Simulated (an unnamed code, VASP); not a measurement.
## Two plane-wave programs on GaSb

```
CELL_PARAMETERS angstrom
0.00000 3.02343 3.02343
3.02343 0.00000 3.02343
3.02343 3.02343 0.00000
ATOMIC_POSITIONS crystal
Ga 0.00000 0.00000 0.00000
Sb 0.25000 0.25000 0.25000
```

Alike in both runs: functional LDA; k mesh 8 × 8 × 8; occupations gaussian, width 0.01 eV; no spin polarisation.

The unnamed code relaxed the structure, and its values are those at the end. VASP's run is a single point on that final structure, the one shown.

|  | VASP | unnamed code |
| --- | --- | --- |
| version | VASP 6.6.1 | unnamed code |
| potentials or method | VASP PAW LDA potentials, release 64 (Ga_d, Sb), cutoff 520 eV | scalar-relativistic, plane waves, PAW |
| valence electrons in the cell | 18 | 28 |

|  | VASP | unnamed code | unnamed code less VASP |
| --- | --- | --- | --- |
| gap on the k mesh at the Fermi level (eV) | 0.13 | 0.08 | -0.050 |
| least direct gap on the mesh (eV) | 0.13 | 0.08 | -0.050 |
| pressure (GPa) | 0.2 | 0.0 | -0.20 |

LDA's correlation is that of Perdew and Zunger in VASP and of Perdew and Wang (1992) in the unnamed code. VASP's potentials hold 18 valence electrons a cell and the unnamed code's 28, so a difference there can come from the potentials and not from the codes.

Neither program's run includes spin-orbit coupling.

Time and hardware:

- unnamed code: 1.4 s of wall time on 4 threads of an AMD EPYC 9R45 (Zen 5), started by `dft run input.yaml --threads 4 --pin off --max-ram 10240MiB --backend cpu --events-out ev --progress --plain --runs-dir out`.

Each run was timed once on a host shared with other jobs, which can slow it. The unnamed code's time covers its whole relaxation, of 3 steps. The unnamed code was a development build.
